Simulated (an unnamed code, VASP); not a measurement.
# GaN: VASP beside the unnamed code

INCAR

```
SYSTEM = GaN
PREC = Accurate
ENCUT = 600
EDIFF = 1E-7
ISMEAR = 0
SIGMA = 0.1
LREAL = .FALSE.
LASPH = .TRUE.
NELM = 100
ALGO = Normal
ISIF = 3
LWAVE = .FALSE.
LCHARG = .FALSE.
GGA = PE
IBRION = 2
NSW = 100
EDIFFG = -0.01
```

KPOINTS

```
Automatic mesh
0
G
  24 24 14
  0 0 0
```

POSCAR

```
GaN
1.0
    2.6272434380      0.0000000000      0.0000000000
   -1.3136217190      2.2752595592      0.0000000000
    0.0000000000      0.0000000000      4.0804925120
Ga N
1 1
Direct
    0.0000000000      0.0000000000      0.5000000000
    0.0000000000      0.0000000000      0.0000000000
```

Input for the unnamed code:

```yaml
crystal:
  lattice:
    - [2.627243438, 0.0, 0.0]
    - [-1.313621719, 2.2752595592, 0.0]
    - [0.0, 0.0, 4.080492512]
  atoms:
    - { symbol: Ga, position: [0.0, 0.0, 0.5] }
    - { symbol: "N", position: [0.0, 0.0, 0.0] }
basis:
  ecutwfc: 420
kpoints:
  mp_grid: { grid: [24, 24, 14] }
hamiltonian:
  xc: pbe
scf:
  occupations: { method: gaussian, width: 0.1 }
output:
  forces: true
  stress: true
  eigenvalues: true
relax:
  adjacent_minimum: "off"
  f_tol: 0.01
  max_steps: 80
  cell: { stress_tol: 0.05 }
```

Alike in both runs: task relaxation of cell and atoms; functional PBE; k mesh 24 × 24 × 14; occupations gaussian, width 0.1 eV; no spin polarisation.

|  | VASP | unnamed code |
| --- | --- | --- |
| version | VASP 6.6.1 | unnamed code |
| potentials or method | VASP PAW PBE potentials, release 64 (Ga_d, N), cutoff 600 eV | scalar-relativistic, plane waves, PAW |
| valence electrons in the cell | 18 | 18 |

```tsv
	VASP	unnamed code	unnamed code less VASP
relaxed volume (Å³/atom)	18.60	40.16	+21.556
relaxed cell length with the largest relative difference (Å)	3.561	5.230	+1.6698
```

One of these differences is far larger than is usual between the two programs; its cause wasn't traced.

Noted on VASP's run: the volume moved by over 15 %.

How long it took:

- unnamed code: 13 min of wall time on 1 thread of an Arm Neoverse V2, started by `dft run input.yaml --threads 1 --pin off --max-ram 2048MiB --backend cpu --events-out ev --progress --plain --runs-dir out`.

Each run was timed once on a shared host, so it is rough. The unnamed code's time covers its whole relaxation, of 46 steps. The unnamed code was a development build.
